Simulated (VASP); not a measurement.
Wanted: the native input for a VASP 6.6.1 run.

```
Task                   : single point
Functional             : PBE
Potentials or basis    : VASP PAW PBE potentials, release 64 (Al)
Cutoff                 : 400 eV
k mesh                 : 15 × 15 × 1
Occupations            : methfessel-paxton, width 0.1 eV
Spin                   : no spin polarisation
Dipole correction      : yes
Further INCAR settings : ALGO = Normal; EDIFF = 1e-06; NBANDS = 12; NELMDL = -8
```

The structure of Al lies in POSCAR:

```
Al
1.0
    3.0028735719      0.0000000291      0.0000000000
   -1.5014368112      2.6005647831      0.0000000000
    0.0000000000      0.0000000000     22.5181124667
Al
3
Direct
    0.0000000000      1.0000000000      0.5271798298
    0.6666666667      0.3333333333      0.6275283660
    0.3333333333      0.6666666667      0.7274950369
```

One way to write it, as run:

INCAR

```
PREC = Accurate
ENCUT = 400
EDIFF = 1E-6
ISMEAR = 1
SIGMA = 0.1
LREAL = F
LASPH = T
NELM = 120
ALGO = Normal
ISIF = 2
LWAVE = F
LCHARG = F
LDIPOL = T
IDIPOL = 3
DIPOL = 0.5 0.5 0.627
GGA = PE
NBANDS = 12
GGA_COMPAT = F
NELMDL = -8
```

KPOINTS

```
Automatic mesh
0
Gamma
  15 15 1
```

Potentials or basis: VASP PAW PBE potentials, release 64 (Al).

Command:

```sh
$ cat potpaw_PBE.64/Al/POTCAR > POTCAR
$ mpirun -np 1 vasp_std > vasp.out
```

Results of the run:

```
Largest force          : 0.160 eV/Å
Band gap on the k mesh : zero (an odd number of electrons rules out a gap without spin polarisation)
```

Wall time 77 s on 1 thread of Intel(R) Xeon(R) Processor (Emerald Rapids), with other jobs on the host, peak memory 0.23 GiB.
